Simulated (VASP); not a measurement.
Set up this calculation in VASP 6.6.1, as the native input.

- Task: single point
- Functional: r2SCAN
- Potentials or basis: VASP PAW PBE potentials, release 64 (Na_pv)
- Cutoff: 520 eV
- k mesh: 12 × 12 × 8
- Occupations: gaussian, width 0.15 eV
- Spin: no spin polarisation
- Dipole correction: no
- Further INCAR settings: ALGO = Normal; EDIFF = 1e-07; NBANDS = 14

The system is Na.

```xyz
2
Lattice="3.7670 0.0000 0.0000 -1.8835 3.2623 0.0000 0.0000 0.0000 6.1540" Properties=species:S:1:pos:R:3 pbc="T T T"
Na   -0.2121    1.9627    1.5385
Na    1.8835    1.0874    4.6155
```

This cell differs from its parent crystal: atom 1 (Na) moved by (-0.300, +0.000) A along [1 1 0] and z.

These files were run (other wordings do the same):

POSCAR

```
Na
1.0
    3.7670009976      0.0000000000      0.0000000000
   -1.8835004988      3.2623185600      0.0000000000
    0.0000000000      0.0000000000      6.1540000000
Na
2
Direct
    0.2445076278      0.6016417372      0.2500000000
    0.6666666667      0.3333333333      0.7500000000
```

INCAR.step1

```
SYSTEM = Na
ALGO     = Normal         ! electronic algorithm
EDIFF    = 1E-4           ! SCF threshold, eV
ENCUT    = 520            ! plane-wave cutoff, eV
GGA      = PE             ! functional
ISMEAR   = 0              ! smearing method
LASPH    = .TRUE.         ! aspherical terms in the spheres
LCHARG   = .FALSE.        ! write CHGCAR
LREAL    = .FALSE.        ! projectors in reciprocal space
LWAVE    = .TRUE.         ! write WAVECAR
NBANDS   = 14             ! bands
NELM     = 60             ! most SCF steps
PREC     = Accurate       ! precision mode
SIGMA    = 0.15           ! smearing width, eV
```

INCAR.step2

```
SYSTEM = Na
ALGO     = Normal         ! electronic algorithm
EDIFF    = 1E-7           ! SCF threshold, eV
ENCUT    = 520            ! plane-wave cutoff, eV
ISIF     = 2              ! what is computed and relaxed
ISMEAR   = 0              ! smearing method
ISTART   = 1            
LASPH    = .TRUE.         ! aspherical terms in the spheres
LCHARG   = .TRUE.         ! write CHGCAR
LELF     = .TRUE.         ! ELF
LMIXTAU  = .TRUE.       
LREAL    = .FALSE.        ! projectors in reciprocal space
LVHAR    = .TRUE.       
LWAVE    = .FALSE.        ! write WAVECAR
METAGGA  = R2SCAN         ! meta-GGA
NBANDS   = 14             ! bands
NELM     = 60             ! most SCF steps
PREC     = Accurate       ! precision mode
SIGMA    = 0.15           ! smearing width, eV
```

KPOINTS

```
k-points
0
G
  12 12 8
  0 0 0
```

Potentials or basis: VASP PAW PBE potentials, release 64 (Na_pv).

Launch:

```bash
$ cat potpaw_PBE.64/Na_pv/POTCAR > POTCAR
$ cp INCAR.step1 INCAR
$ mpirun -np 1 vasp_std > vasp.out
$ cp INCAR.step2 INCAR
$ mpirun -np 1 vasp_std > vasp.out
```

It gave:

The pressure is 0.0 GPa. The largest force is 0.051 eV/Å and the band gap on the k mesh is zero (bands 7 and 8 overlap by 4.51 eV).

Caveat: the cell differs from its parent crystal (atom 1 (Na) moved by (-0.300, +0.000) A along [1 1 0] and z); the PAW data sets were made with another functional, which shifts forces and pressure a little.

Run time: 21 min on 1 thread of Intel(R) Xeon(R) Platinum 8259CL CPU @ 2.50GHz (Skylake/Cascade Lake) (shared host), peak memory 0.4 GiB.
